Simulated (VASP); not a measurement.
Si3Sb2Te: single point with PBE

Crystal: Si3Sb2Te.

```
Si Sb Te
1.0
    -2.77086    4.11565    4.90788
     2.77086   -4.11565    4.90788
     2.77086    4.11565   -4.90788
Si Sb Te
3 2 1
Cartesian
  0.0000 5.5391 0.0000
  0.0000 2.6922 0.0000
  2.7709 0.0000 0.0000
  0.0000 4.1157 2.1362
  2.7709 0.0000 2.7717
  0.0000 0.0000 0.0000
```

The cell was generated, and may not be a known phase.

- Program: VASP 6.6.1
- Task: single point
- Functional: PBE
- Potentials or basis: VASP PAW PBE potentials, release 64 (Si, Sb, Te)
- Cutoff: 500 eV
- k mesh: 4 × 4 × 4
- Occupations: gaussian, width 0.2 eV
- Spin: no spin polarisation
- Dipole correction: no
- Further INCAR settings: ALGO = Normal; EDIFF = 1e-06; NBANDS = 23

| Property | Result |
| --- | --- |
| Pressure | 0.1 GPa |
| Largest force | 0.067 eV/Å |
| Band gap on the k mesh | zero (bands 14 and 15 overlap by 0.41 eV) |

Forces in eV/Å, atoms in the order of the input:
```
Si   0.000  0.033  0.000
Si   0.000 -0.033  0.000
Si   0.000  0.000  0.000
Sb   0.000  0.000  0.067
Sb   0.000  0.000 -0.067
Te   0.000  0.000  0.000
```

Stress tensor (GPa, compression positive):
```
-0.08  0.00  0.00
 0.00  0.24  0.00
 0.00  0.00  0.10
```

Levels at points of the mesh, in eV from the Fermi level:
```csv
k point,band 11,band 12,band 13,band 14,band 15,band 16,band 17,band 18
"(0.00, 0.00, 0.00)",-1.73,-1.45,-1.05,-0.77,0.21,0.26,2.41,2.60
"(0.50, 0.00, 0.00)",-1.46,-0.99,-0.02,0.18,0.31,0.62,1.09,1.26
"(0.00, 0.50, 0.00)",-1.62,-1.54,-1.07,-0.85,0.47,0.59,0.99,1.31
"(0.50, 0.50, 0.00)",-1.76,-0.60,-0.30,0.15,0.32,0.87,1.44,2.23
"(0.50, 0.50, 0.50)",-1.62,-1.55,-1.15,-0.49,-0.21,0.48,1.93,2.04
```

It took 2.7 min on 1 thread of Intel Xeon 8481C, on a shared host, peak memory 0.44 GiB.

Caveat: spin-orbit coupling is left out, which moves the levels of the heavy elements.
